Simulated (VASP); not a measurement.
Input of a VASP 6.6.1 run:

File INCAR:

```
SYSTEM = CdTe
PREC = Accurate
ENCUT = 500
EDIFF = 1E-6
ISMEAR = 0
SIGMA = 0.02
LREAL = .False.
LASPH = .True.
NELM = 120
ALGO = Normal
ISIF = 2
LWAVE = .False.
LCHARG = .True.
GGA = PE
LELF = .True.
LVHAR = .True.
NBANDS = 16
GGA_COMPAT = .False.
```

File KPOINTS:

```
Automatic mesh
0
Gamma
  10 10 10
  0 0 0
```

Contents of POSCAR:

```
CdTe
1.0
    0.0000000000      3.4059502238      3.4059502238
    3.4059502238      0.0000000000      3.4059502238
    3.4059502238      3.4059502238      0.0000000000
Cd Te
1 1
Direct
    0.0000000000      0.0000000000      0.0000000000
    0.2500000000      0.2500000000      0.2500000000
```

Potentials or basis: VASP PAW PBE potentials, release 64 (Cd, Te).

Launch:

```bash
$ cat potpaw_PBE.64/Cd/POTCAR potpaw_PBE.64/Te/POTCAR > POTCAR
$ mpirun -np 1 vasp_std > vasp.out
```

(1) Predict the band gap on the k mesh.

(2) What does it give for the pressure?

## Answers

(1) 0.34 eV.

(2) -2.4 GPa.

Caveat: semilocal functionals underestimate gaps, and a narrow one can read as zero; spin-orbit coupling is left out, which moves the levels of the heavy elements.

Timing: the PBE single point behind this (2 atoms in its input) needed 59 s of wall time on one MPI rank of Intel Xeon 8481C. The host was shared, so the time is rough.
